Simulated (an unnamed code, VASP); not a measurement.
## Two plane-wave programs on Ge3PdRu

```
Ge Ru Pd
1.0
     4.30007    0.00000    0.00000
     0.00000    4.30007    0.00000
     0.00000    0.00000    5.18770
Ge Ru Pd
3 1 1
Cartesian
  0.0000 2.1500 0.0000
  2.1500 0.0000 0.0000
  2.1500 2.1500 2.5939
  2.1500 2.1500 0.0000
  0.0000 0.0000 0.0000
```

Alike in both runs: task relaxation of cell and atoms; functional PBE; k mesh 4 × 4 × 4; occupations gaussian, width 0.1 eV; no spin polarisation.

|  | VASP | unnamed code |
| --- | --- | --- |
| version | VASP 6.6.1 | unnamed code |
| potentials or method | VASP PAW PBE potentials, release 64 (Ge_d, Ru_pv, Pd), cutoff 600 eV | scalar-relativistic, plane waves, PAW |
| valence electrons in the cell | 66 | 76 |

```csv
,VASP,unnamed code,unnamed code less VASP
"gap on the k mesh at the Fermi level, each at its own relaxed structure (eV)",none,none,-
relaxed volume (Å³/atom),23.47,23.42,-0.046
relaxed length of the cell vector where the two differ most in proportion (Å),4.960,4.954,-0.0066
```

A gap of «none» marks a metal or a gap that the smearing closes. VASP's potentials hold 66 valence electrons a cell and the unnamed code's 76, so a difference there can come from the potentials and not from the codes.

The k mesh is coarse, so the values compare programs but aren't converged. Noted on VASP's run: the volume moved by over 15 %.

How long it took:

- unnamed code: 48 s of wall time on 1 thread of an Intel Xeon Platinum 8259CL (Skylake/Cascade Lake), started by `dft run input.yaml --threads 1 --pin off --max-ram 2560MiB --backend cpu --events-out ev --progress --plain --runs-dir out`.

Each time is that of a single run on a host shared with other jobs, which can slow it. The unnamed code's time covers its whole relaxation, of 9 steps. The unnamed code was a development build.
